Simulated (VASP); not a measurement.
# TiAl3 (Cm) in VASP: single point with PBEsol

Aim: the single point of TiAl3 with PBEsol.

Everything below comes from runs of VASP 6.6.1. Logs are shortened: lines on timing, memory, paths and dates and some standing lists are left out, and cuts for length are marked.

## 1. The cell of the first run

Symmetry: Cm, No. 8, monoclinic system. Conventional cell: a = 5.584 Å, b = 5.584 Å, c = 11.927 Å, α = 90.00°, β = 96.72°, γ = 90.00°. Ti (site symmetry m) has 10 Al at 2.42 to 2.79 Å within 3.2 Å. Within 3.7 Å of Ti (site symmetry m) lie 12 Al at 2.79 Å. Ti (site symmetry m) has 12 Al at 2.79 Å within 3.7 Å. Within 3.2 Å of Al (site symmetry 1) lie 3 Ti at 2.42 to 2.79 Å and 7 Al at 2.42 to 2.79 Å. Within 3.7 Å of Al (site symmetry 1) lie 8 Al at 2.79 Å and 4 Ti at 2.79 Å. Within 3.7 Å of Al (site symmetry 1) lie 4 Ti at 2.79 Å and 8 Al at 2.79 Å. Al (site symmetry m) has 4 Ti at 2.79 Å and 8 Al at 2.79 Å within 3.7 Å. Within 3.2 Å of Al (site symmetry m) lie 6 Al at 2.42 to 2.79 Å and 4 Ti at 2.79 Å.

## 2. Single point, PBEsol (the part above a cut slid along it)

INCAR

```
PREC = Accurate
ENCUT = 500
EDIFF = 1E-6
ISMEAR = 0
SIGMA = 0.15
LREAL = False
LASPH = True
NELM = 120
ALGO = Normal
ISIF = 2
LWAVE = False
LCHARG = False
GGA = PS
NBANDS = 44
GGA_COMPAT = False
```

KPOINTS

```
Automatic mesh
0
Gamma
  12 12 4
```

POSCAR

```
TiAl3
1.0
    0.0000000000     -3.9483448101      0.0000000000
    0.0000000000      0.0000000000     -3.9483448101
   11.8450344303     -0.9870862025      0.9870862025
Ti Al
3 9
Direct
   -0.0208333333      1.0208333333      0.0833333333
   -0.1041666667      1.1041666667      0.4166666667
   -0.1875000000      1.1875000000      0.7500000000
    0.2708333333      0.2291666667      0.9166666667
    0.4375000000      0.0625000000      0.2500000000
    0.3541666667      0.1458333333      0.5833333333
   -0.2291666667      0.7291666667      0.9166666667
   -0.0625000000      0.5625000000      0.2500000000
   -0.1458333333      0.6458333333      0.5833333333
    0.3125000000      0.6875000000      0.7500000000
    0.4791666667      0.5208333333      0.0833333333
    0.3958333333      0.6041666667      0.4166666667
```

Potentials or basis: VASP PAW PBE potentials, release 64 (Ti_sv, Al).

Started as:

```sh
$ cat potpaw_PBE.64/Ti_sv/POTCAR potpaw_PBE.64/Al/POTCAR > POTCAR
$ mpirun -np 1 vasp_std > vasp.out
```

OUTCAR:

```text
PREC = Accurate
   ENCUT = 500
   EDIFF = 1E-6
   ISMEAR = 0
   LREAL = False
   LASPH = True
   NELM = 120
   ISIF = 2
   GGA = PS

 ion  position               nearest neighbor table
   1  0.979  0.021  0.083-   4 2.42   7 2.42  11 2.79  11 2.79  11 2.79  11 2.79   5 2.79   8 2.79
                             8 2.79   5 2.79
   2  0.896  0.104  0.417-   9 2.79   6 2.79   9 2.79   6 2.79  12 2.79  12 2.79  12 2.79  12 2.79
                             5 2.79   8 2.79   5 2.79   8 2.79
   3  0.812  0.188  0.750-  10 2.79  10 2.79  10 2.79  10 2.79   4 2.79   6 2.79   7 2.79   9 2.79
                             7 2.79   4 2.79   6 2.79   9 2.79
   4  0.271  0.229  0.917-   1 2.42  11 2.42   7 2.79   7 2.79   7 2.79   7 2.79   3 2.79  10 2.79
                             3 2.79  10 2.79
   5  0.438  0.062  0.250-   8 2.79   8 2.79   8 2.79   8 2.79  12 2.79   2 2.79   1 2.79  11 2.79
                            11 2.79   2 2.79   1 2.79  12 2.79
   6  0.354  0.146  0.583-   2 2.79  12 2.79  12 2.79   2 2.79   9 2.79   9 2.79   9 2.79   9 2.79
                            10 2.79   3 2.79  10 2.79   3 2.79
   7  0.771  0.729  0.917-   1 2.42  11 2.42   4 2.79   4 2.79   4 2.79   4 2.79   3 2.79  10 2.79
                             3 2.79  10 2.79
   8  0.938  0.562  0.250-   5 2.79   5 2.79   5 2.79   5 2.79  12 2.79   2 2.79   1 2.79  11 2.79
                             2 2.79  11 2.79  12 2.79   1 2.79
   9  0.854  0.646  0.583-  12 2.79   2 2.79  12 2.79   2 2.79   6 2.79   6 2.79   6 2.79   6 2.79
                            10 2.79   3 2.79  10 2.79   3 2.79
  10  0.312  0.688  0.750-   3 2.79   3 2.79   3 2.79   3 2.79   9 2.79   4 2.79   6 2.79   7 2.79
                             6 2.79   9 2.79   7 2.79   4 2.79
  11  0.479  0.521  0.083-   4 2.42   7 2.42   1 2.79   1 2.79   1 2.79   1 2.79   8 2.79   5 2.79
                             8 2.79   5 2.79
  12  0.396  0.604  0.417-   6 2.79   9 2.79   9 2.79   6 2.79   2 2.79   2 2.79   2 2.79   2 2.79
                             8 2.79   5 2.79   5 2.79   8 2.79

  LATTYP: Found a base centered monoclinic cell.
 ALAT       =     5.5838027794
 B/A-ratio  =     1.0000000000
 C/A-ratio  =     2.1360009363
 COS(beta)  =    -0.1170411472

  Lattice vectors:

 A1 = (   0.0000000000,   0.0000000000,  -3.9483448101)
 A2 = (   0.0000000000,   3.9483448101,   0.0000000000)
 A3 = (  11.8450344303,  -0.9870862025,   0.9870862025)

Analysis of symmetry for initial positions (statically):
=====================================================================
 Subroutine PRICEL returns:
 Original cell was already a primitive cell.

 Routine SETGRP: Setting up the symmetry group for a
 base centered monoclinic supercell.

 Subroutine GETGRP returns: Found  2 space group operations
 (whereof  2 operations were pure point group operations)
 out of a pool of  4 trial point group operations.

The static configuration has the point symmetry C_1h.

Analysis of symmetry for dynamics (positions and initial velocities):
=====================================================================
 Subroutine PRICEL returns:
 Original cell was already a primitive cell.

 Routine SETGRP: Setting up the symmetry group for a
 base centered monoclinic supercell.

 Subroutine GETGRP returns: Found  2 space group operations
 (whereof  2 operations were pure point group operations)
 out of a pool of  4 trial point group operations.

The dynamic configuration has the point symmetry C_1h.

 Subroutine INISYM returns: Found  2 space group operations
 (whereof  2 operations are pure point group operations),
 and found     1 'primitive' translations

----------------------------------------------------------------------------------------

                                     Primitive cell

  volume of cell :     184.6573

  direct lattice vectors                    reciprocal lattice vectors
     0.000000000 -3.948344810  0.000000000    -0.021105891 -0.253270686  0.000000000
     0.000000000  0.000000000 -3.948344810     0.021105891  0.000000000 -0.253270686
    11.845034430 -0.987086203  0.987086203     0.084423562  0.000000000  0.000000000

  length of vectors
     3.948344810  3.948344810 11.927007965     0.254148577  0.254148577  0.084423562

  position of ions in fractional coordinates (direct lattice)
     0.979166667  0.020833333  0.083333333
     0.895833333  0.104166667  0.416666667
     0.812500000  0.187500000  0.750000000
     0.270833333  0.229166667  0.916666667
     0.437500000  0.062500000  0.250000000
     0.354166667  0.145833333  0.583333333
     0.770833333  0.729166667  0.916666667
     0.937500000  0.562500000  0.250000000
     0.854166667  0.645833333  0.583333333
     0.312500000  0.687500000  0.750000000
     0.479166667  0.520833333  0.083333333
     0.395833333  0.604166667  0.416666667

  ion indices of the primitive-cell ions
   primitive index   ion index
                 1           1
                 2           2
                 3           3
                 4           4
                 5           5
                 6           6
                 7           7
                 8           8
                 9           9
                10          10
                11          11
                12          12

----------------------------------------------------------------------------------------

 KPOINTS: Automatic mesh

Automatic generation of k-mesh.
 Grid dimensions read from file:
 generate k-points for:   12   12    4

 Generating k-lattice:

  Cartesian coordinates                     Fractional coordinates (reciprocal lattice)
    -0.001758824 -0.021105891  0.000000000     0.083333333  0.000000000  0.000000000
     0.001758824  0.000000000 -0.021105891     0.000000000  0.083333333  0.000000000
     0.021105891  0.000000000  0.000000000     0.000000000  0.000000000  0.250000000

  Length of vectors
     0.021179048  0.021179048  0.021105891

  Shift w.r.t. Gamma in fractional coordinates (k-lattice)
     0.000000000  0.000000000  0.000000000

 Subroutine IBZKPT returns following result:
 ===========================================

 Found    164 irreducible k-points:

 Following reciprocal coordinates:
            Coordinates               Weight
  0.000000  0.000000  0.000000      1.000000
  0.083333  0.000000 -0.000000      4.000000
  0.166667  0.000000 -0.000000      4.000000
  0.250000  0.000000 -0.000000      4.000000
  0.333333  0.000000  0.000000      4.000000
  0.416667  0.000000 -0.000000      4.000000
[... 16 lines left out ...]
  0.500000  0.166667 -0.000000      4.000000
 -0.416667  0.166667  0.000000      4.000000
 [... further k-points ...]
   k-points           NKPTS =    164   k-points in BZ     NKDIM =    164   number of bands    NBANDS=     44
   number of dos      NEDOS =    301   number of ions     NIONS =     12
   total plane-waves  NPLWV =  81000
   dimension x,y,z NGX =    30 NGY =   30 NGZ =   90
   dimension x,y,z NGXF=    60 NGYF=   60 NGZF=  180
   ions per type =               3   9
   NGX,Y,Z   is equivalent  to a cutoff of  12.63, 12.63, 12.54 a.u.
   NGXF,Y,Z  is equivalent  to a cutoff of  25.26, 25.26, 25.09 a.u.
 SYSTEM =  unknown system
   PREC   = accura    normal or accurate (medium, high low for compatibility)
   ISTART =      0    job   : 0-new  1-cont  2-samecut
   ICHARG =      2    charge: 1-file 2-atom 10-const
   ISPIN  =      1    spin polarized calculation?
   LNONCOLLINEAR =      F non collinear calculations
   LSORBIT =      F    spin-orbit coupling
   LASPH  =      T    aspherical Exc in radial PAW
   ENCUT  =  500.0 eV  36.75 Ry    6.06 a.u.   7.20  7.20 21.75*2*pi/ulx,y,z
   NELM   =    120;   NELMIN=  2; NELMDL= -5     # of ELM steps
   EDIFF  = 0.1E-05   stopping-criterion for ELM
   LREAL  =      F    real-space projection
   EDIFFG = 0.1E-04   stopping-criterion for IOM
   NSW    =      0    number of steps for IOM
   IBRION =     -1    ionic relax: 0-MD 1-quasi-New 2-CG
   NFREE  =      0    steps in history (QN), initial steepest desc. (CG)
   ISIF   =      2    stress and relaxation
   ISYM   =      2    0-nonsym 1-usesym 2-fastsym
   POTIM  = 0.5000    time-step for ionic-motion
   TEBEG  =    0.0;   TEEND  =   0.0 temperature during run
   PSTRESS=    0.0 pullay stress
   NELECT =      63.0000    total number of electrons
   NUPDOWN=      -1.0000    fix difference up-down
   EMIN   =  10.00;   EMAX   =-10.00  energy-range for DOS
   EFERMI =   0.00;   METHOD = LEGACY
   ISMEAR =     0;   SIGMA  =   0.15  broadening in eV -4-tet -1-fermi 0-gaus
   EFERMI_NEDOS =   21; number of points for ismear=-14 and -15
   IALGO  =     38    algorithm
   IMIX   =      4    mixing-type and parameters
     AMIX     =   0.40;   BMIX     =  1.00
     AMIX_MAG =   1.60;   BMIX_MAG =  1.00
  volume/ion in A,a.u.               =      15.39       103.84
  Fermi-wavevector in a.u.,A,eV,Ry     =   1.143930  2.161715 17.804261  1.308576
  Thomas-Fermi vector in A             =   2.280624
   LORBIT       =      0    0 simple, 1 ext, 2 COOP (PROOUT), +10 PAW based schemes
   GGA     = PS    functional components
   LHFCALC =     F    Hartree Fock is set to
   AEXX    =    0.0000 exact exchange contribution
   IVDW    =     0    specifies the selected vdW correction
   LEPSILON=     F    determine dielectric tensor
   LRPA    =     F    only Hartree local field effects (RPA)
 non-spin polarized calculation
 Gauss-broadening in eV      SIGMA  =   0.15
  energy-cutoff  :      500.00
  volume of cell :      184.66
 maximum number of plane-waves:      4718
 NGX is ok and might be reduce to    30

 number of electron      62.9999996 magnetization

 Free energy of the ion-electron system (eV)
  ---------------------------------------------------
  ext. energy  EPLUGINS =         0.00000000
  ---------------------------------------------------
  free energy    TOTEN  =       -64.57603156 eV

  energy without entropy =      -64.50476978  energy(sigma->0) =      -64.54040067

 E-fermi :   8.9649     XC(G=0): -10.9247

 val. band max:        8.9643259152   @ k =  -0.3333   0.0833   0.2500
 cond. band min:       8.9654875675   @ k =  -0.1667   0.1667   0.5000
 fundamental gap:      0.0011616523
 Fermi energy:         8.9648510552

 k-point     1 :       0.0000    0.0000    0.0000
  band No.  band energies     occupation
      1     -47.7518      2.00000
      2     -47.6618      2.00000
      3     -47.5111      2.00000
      4     -24.1745      2.00000
      5     -24.1589      2.00000
      6     -24.1519      2.00000
[... 35 lines left out ...]
     42      10.9411      0.00000
     43      11.3755      0.00000

 k-point     2 :       0.0833    0.0000   -0.0000
  band No.  band energies     occupation
      1     -47.7517      2.00000
      2     -47.6618      2.00000
      3     -47.5110      2.00000
      4     -24.1744      2.00000
      5     -24.1596      2.00000
      6     -24.1525      2.00000
[... 35 lines left out ...]
     42      11.0951      0.00000
     43      11.4832      0.00000

 k-point     3 :       0.1667    0.0000   -0.0000
  band No.  band energies     occupation
      1     -47.7516      2.00000
      2     -47.6616      2.00000
      3     -47.5109      2.00000
      4     -24.1740      2.00000
      5     -24.1623      2.00000
      6     -24.1533      2.00000
[... 919 lines left out ...]
      6     -24.1581      2.00000
[... 35 lines left out ...]
     42      11.2883      0.00000
     43      11.4023      0.00000

 k-point    24 :      -0.4167    0.1667    0.0000
  band No.  band energies     occupation
      1     -47.7508      2.00000
      2     -47.6608      2.00000
      3     -47.5101      2.00000
      4     -24.1751      2.00000
      5     -24.1718      2.00000
      6     -24.1581      2.00000
[... 35 lines left out ...]
     42      11.3198      0.00000
     43      11.4514      0.00000

 [... further k-points ...]

 [bands above 43 left out]

------------------------ aborting loop because EDIFF is reached ----------------------------------------

  FORCE on cell =-STRESS in cart. coord.  units (eV):
  Direction    XX          YY          ZZ          XY          YZ          ZX
  --------------------------------------------------------------------------------------
  -------------------------------------------------------------------------------------
  Total       12.0753379      1.5814323      1.5814323      0.1003902      1.1668552     -0.1003897
  in kB      104.7715579     13.7212828     13.7212828      0.8710350     10.1242083     -0.8710305
  external PRESSURE =      44.0713745 kB  Pullay stress =       0.0000000 kB

 VOLUME and BASIS-vectors are now :
 -----------------------------------------------------------------------------
  energy-cutoff  :      500.00
  volume of cell :      184.66
      direct lattice vectors                 reciprocal lattice vectors
     0.000000000 -3.948344810  0.000000000    -0.021105891 -0.253270686  0.000000000
     0.000000000  0.000000000 -3.948344810     0.021105891  0.000000000 -0.253270686
    11.845034430 -0.987086203  0.987086203     0.084423562  0.000000000  0.000000000

 POSITION                                       TOTAL-FORCE (eV/Angst)
 -----------------------------------------------------------------------------------
      0.98709     -3.94834      0.00000         3.446106     -0.089125      0.089125
      4.93543     -3.94834     -0.00000         0.021729      0.025561     -0.025561
      8.88378     -3.94834     -0.00000        -0.657044      0.147881     -0.147881
     10.85795     -1.97417     -0.00000        -2.447312     -0.201740     -0.085987
      2.96126     -1.97417     -0.00000        -0.089060      0.027391      0.014563
      6.90960     -1.97417      0.00000         0.001207     -0.020054     -0.005077
     10.85795     -3.94834     -1.97417        -2.447312      0.085987      0.201740
      2.96126     -3.94834     -1.97417        -0.089060     -0.014563     -0.027391
      6.90960     -3.94834     -1.97417         0.001207      0.005077      0.020054
      8.88378     -1.97417     -1.97417         0.158385     -0.080863      0.080863
      0.98709     -1.97417     -1.97417         2.069539      0.112314     -0.112314
      4.93543     -1.97417     -1.97417         0.031613      0.002134     -0.002134
 -----------------------------------------------------------------------------------
    total drift:                               -0.000119      0.000282     -0.000283

  FREE ENERGIE OF THE ION-ELECTRON SYSTEM (eV)
  ---------------------------------------------------
  free  energy   TOTEN  =       -64.5760315647 eV

  energy  without entropy=      -64.5047697803  energy(sigma->0) =      -64.54040067
```

It took 11 min on 1 thread of AMD EPYC 9R45 (Zen 5), shared host; peak memory 0.89 GiB.

What came out:

| Item | Value |
| --- | --- |
| Free energy | -64.5760 eV |
| Pressure | 4.4 GPa |
| Largest force | 3.448 eV/Å |
| Band gap on the k mesh | zero (an odd number of electrons rules out a gap without spin polarisation) |

Forces on the atoms (eV/Å):
```
Ti   3.446 -0.089  0.089
Ti   0.022  0.026 -0.026
Ti  -0.657  0.148 -0.148
Al  -2.447 -0.202 -0.086
Al  -0.089  0.027  0.015
Al   0.001 -0.020 -0.005
Al  -2.447  0.086  0.202
Al  -0.089 -0.015 -0.027
Al   0.001  0.005  0.020
Al   0.158 -0.081  0.081
Al   2.070  0.112 -0.112
Al   0.032  0.002 -0.002
```

Caveat: the cell differs from its parent crystal (the part above a cut slid along it); the stress differs along the axes, from 1 to 10 GPa; the PAW data sets were made with another functional, which shifts forces and pressure a little.
